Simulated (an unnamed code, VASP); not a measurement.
ZrS in VASP and in the unnamed code

INCAR

```
PREC = Accurate ; ENCUT = 520
EDIFF = 1E-7 ; ISMEAR = 0
SIGMA = 0.15 ; LREAL = F
LASPH = T ; NELM = 100
ALGO = Normal ; ISIF = 2
LWAVE = F ; LCHARG = F
GGA = CA ; NBANDS = 16
```

Contents of KPOINTS:

```
regular mesh
0
Gamma
  16 16 16
```

Contents of POSCAR:

```
ZrS
1.0
    0.0000000000      2.5671447261      2.5671447261
    2.5671447261      0.0000000000      2.5671447261
    2.5671447261      2.5671447261      0.0000000000
Zr S
1 1
Direct
    0.0000000000      0.0000000000      0.0000000000
    0.5000000000      0.5000000000      0.5000000000
```

Input for the unnamed code:

```yaml
crystal:
  lattice:
    - [0.0, 2.5671447261, 2.5671447261]
    - [2.5671447261, 0.0, 2.5671447261]
    - [2.5671447261, 2.5671447261, 0.0]
  atoms:
    - { symbol: Zr, position: [0.0, 0.0, 0.0] }
    - { symbol: S, position: [0.5, 0.5, 0.5] }
basis:
  ecutwfc: 420
kpoints:
  mp_grid: { grid: [16, 16, 16] }
hamiltonian:
  xc: lda
  pseudopotentials: { kind: paw, paw: { folder: soft_1 } }
scf:
  occupations: { method: gaussian, width: 0.15 }
output:
  forces: true
  stress: true
  eigenvalues: true
  write_density: true
  write_potential: true
  elf: true
  volumetric_format: npy
```

Alike in both runs: task single point; functional LDA; k mesh 16 × 16 × 16; occupations gaussian, width 0.15 eV; no spin polarisation.

|  | VASP | unnamed code |
| --- | --- | --- |
| version | VASP 6.6.1 | unnamed code |
| potentials or method | VASP PAW LDA potentials, release 64 (Zr_sv, S), cutoff 520 eV | scalar-relativistic, plane waves, PAW |
| valence electrons in the cell | 18 | 18 |

```tsv
	VASP	unnamed code	unnamed code less VASP
gap on the k mesh at the Fermi level (eV)	none	none	-
pressure (GPa)	0.2	0.0	-0.20
```

LDA's correlation is that of Perdew and Zunger in VASP and of Perdew and Wang (1992) in the unnamed code. A gap of «none» marks a metal or a gap that the smearing closes.

Time and hardware:

|  | VASP | unnamed code |
| --- | --- | --- |
| wall time | not given | 11 s |
| run on | 1 core | 1 thread |
| processor | Intel Xeon 6975P-C (Granite Rapids) | Intel Xeon Platinum 8259CL (Skylake/Cascade Lake) |
| launch command | `mpirun -np 1 vasp_std > vasp.out` | `dft run input.yaml --threads 1 --pin off --max-ram 2048MiB --backend cpu --events-out ev --progress --plain --runs-dir out` |

Each run was timed once on a host shared with other jobs, which can slow it. A run may also have computed things that aren't shown. The unnamed code was a development build. These times show the scale of the cost.
